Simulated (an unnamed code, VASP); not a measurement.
# PtS2 in VASP and in the unnamed code

```
CELL_PARAMETERS angstrom
3.60876 0.00000 0.00000
-1.80438 3.12528 0.00000
0.00000 0.00000 29.68496
ATOMIC_POSITIONS crystal
Pt 0.00000 0.00000 0.30318
S 0.33333 0.66667 0.34367
S 0.66667 0.33333 0.26269
```

Change from the starting cell: hydrostatic strain +2.0%.

Alike in both runs: task single point; functional PBE; k mesh 12 × 12 × 1; occupations fermi-dirac, width 0.02 eV; no spin polarisation.

|  | VASP | unnamed code |
| --- | --- | --- |
| version | VASP 6.6.1 | unnamed code |
| potentials or method | VASP PAW PBE potentials, release 64 (Pt, S) | plane waves, PAW |
| plane-wave cutoff (eV) | 520 | 420 |
| valence electrons in the cell | 22 | 30 |

VASP gave:

* gap on the k mesh at the Fermi level (eV): 1.71
* rms of the force components (eV/Å): 0.028

**Question.** Which values does the unnamed code return?

**Answer.** gap on the k mesh at the Fermi level (eV): 1.70; rms of the force components (eV/Å): 0.045.

Atom by atom the forces differ by 0.017 eV/Å (rms over components). VASP's potentials hold 22 valence electrons a cell and the unnamed code's 30, so a difference there can come from the potentials and not from the codes. The unnamed code's warnings: xc potential rough in thin density.

Neither program's run includes spin-orbit coupling.

Cost of the runs:

|  | VASP | unnamed code |
| --- | --- | --- |
| wall time | not given | 4.1 s |
| run on | 1 core | 2 threads |
| processor | AMD EPYC 9R45 (Zen 5) | AMD EPYC 7R13 (Zen 3) |
| launch command | `mpirun -np 1 vasp_std > vasp.out` | `dft run input.yaml --threads 2 --pin off --max-ram 20275MiB --backend cpu --events-out ev --progress --plain --runs-dir out` |

Each run was timed once on a shared host, so it is rough. A time includes anything else that the run computed. The unnamed code was a development build.
